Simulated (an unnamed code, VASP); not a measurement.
SrCl2 in VASP and in the unnamed code

Contents of POSCAR:

```
SrCl2
1.0
    0.0000000000      3.4976509413      3.4976509413
    3.4035641309      0.0000000000      3.4976509413
    3.4035641309      3.4976509413      0.0000000000
Sr Cl
1 2
Direct
    0.0000000000      0.0000000000      0.0000000000
    0.2500000000      0.2500000000      0.2500000000
    0.7500000000      0.7500000000      0.7500000000
```

Contents of INCAR.step1:

```
PREC = Accurate ; ENCUT = 520
ISMEAR = 0 ; SIGMA = 0.01
LREAL = F ; LASPH = T
NELM = 100 ; NBANDS = 19
GGA = PE ; ALGO = Normal
EDIFF = 1E-4 ; LWAVE = T
LCHARG = F
```

File INCAR.step2:

```
PREC = Accurate ; ENCUT = 520
EDIFF = 1E-6 ; ISMEAR = 0
SIGMA = 0.01 ; LREAL = F
LASPH = T ; NELM = 100
ALGO = Normal ; ISIF = 2
LWAVE = F ; LCHARG = F
METAGGA = R2SCAN ; LMIXTAU = T
NBANDS = 19 ; ISTART = 1
```

KPOINTS

```
regular mesh
0
Gamma
  6 6 6
```

Input for the unnamed code:

```yaml
crystal:
  lattice:
    - [0.0, 3.4976509413, 3.4976509413]
    - [3.4035641309, 0.0, 3.4976509413]
    - [3.4035641309, 3.4976509413, 0.0]
  atoms:
    - { symbol: Sr, position: [0.0, 0.0, 0.0] }
    - { symbol: Cl, position: [0.25, 0.25, 0.25] }
    - { symbol: Cl, position: [0.75, 0.75, 0.75] }
kpoints:
  mp_grid: { grid: [6, 6, 6] }
  band_path:
    path:
      - [0.0, 0.0, 0.0]
      - [0.5, 0.0, 0.5]
      - [0.625, 0.25, 0.625]
      - [0.375, 0.375, 0.75]
      - [0.5, 0.5, 0.5]
      - [0.5, 0.25, 0.75]
      - [0.0, 0.5, 0.5]
    npoints: 1
hamiltonian:
  xc: r2scan
scf:
  occupations: { method: fixed }
  n_extra_bands: 4
output:
  forces: true
  stress: true
  eigenvalues: true
```

Change from the starting cell: uniaxial_x strain -2.7%.

Alike in both runs: task single point; functional r2SCAN; k mesh 6 × 6 × 6; no spin polarisation.

|  | VASP | unnamed code |
| --- | --- | --- |
| version | VASP 6.6.1 | unnamed code |
| potentials or method | VASP PAW PBE potentials, release 64 (Sr_sv, Cl) | plane waves, PAW |
| plane-wave cutoff (eV) | 520 | 500 |
| occupations | gaussian, width 0.01 eV | fixed |
| valence electrons in the cell | 24 | 24 |

```csv
,VASP,unnamed code,unnamed code less VASP
gap on the k mesh at the Fermi level (eV),5.85,5.85,-0.001
pressure (GPa),1.1,1.1,-0.05
"traceless stress, the component that is largest in VASP (GPa)",1.04,1.05,+0.006
```

VASP's potentials were made for PBE, not for r2SCAN.

How long it took:

- unnamed code: 2.8 s of wall time on 4 threads of an Arm Neoverse V1, started by `dft run input.yaml --threads 4 --pin off --max-ram 4608MiB --backend cpu --events-out ev --progress --plain --runs-dir out`.

Each run was timed once on a shared host, so it is rough. A time includes anything else that the run computed. The unnamed code was a development build. These times show the scale of the cost.
